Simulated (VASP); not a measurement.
MgSe: single point with LDA

MgSe:

```xyz
2
Lattice="0.0000 2.9357 2.9357 2.9357 0.0000 2.9357 2.9357 2.9357 0.0000" Properties=species:S:1:pos:R:3 pbc="T T T"
Mg    0.0000    0.0000    0.0000
Se    1.4678    1.4678    1.4678
```

| Property | Result |
| --- | --- |
| Program | VASP 6.6.1 |
| Task | single point |
| Functional | LDA |
| Potentials or basis | VASP PAW LDA potentials, release 64 (Mg, Se) |
| Cutoff | 600 eV |
| k mesh | 8 × 8 × 8 |
| Occupations | gaussian, width 0.01 eV |
| Spin | no spin polarisation |

```json
{
 "Pressure": "-0.2 GPa",
 "Band gap on the k mesh": "2.57 eV, direct"
}
```

Levels at points of the mesh, in eV from the valence-band top:
```tsv
k point	band 1	band 2	band 3	band 4	band 5	band 6	band 7	band 8	band 9
(0.00, 0.00, 0.00)	-11.77	0.00	0.00	0.00	2.57	7.08	7.08	7.08	10.33
(0.50, 0.00, 0.00)	-11.16	-3.40	-0.39	-0.39	4.15	6.86	6.86	8.13	11.59
(0.50, 0.50, 0.00)	-10.96	-3.10	-1.18	-1.18	3.23	4.78	10.83	11.33	11.33
```

Run time: 7.6 s on 1 thread of Intel(R) Xeon(R) 6975P-C (Granite Rapids) (shared host), peak memory 0.17 GiB.

A hybrid or GW would open this gap; LDA tends to underestimate it.
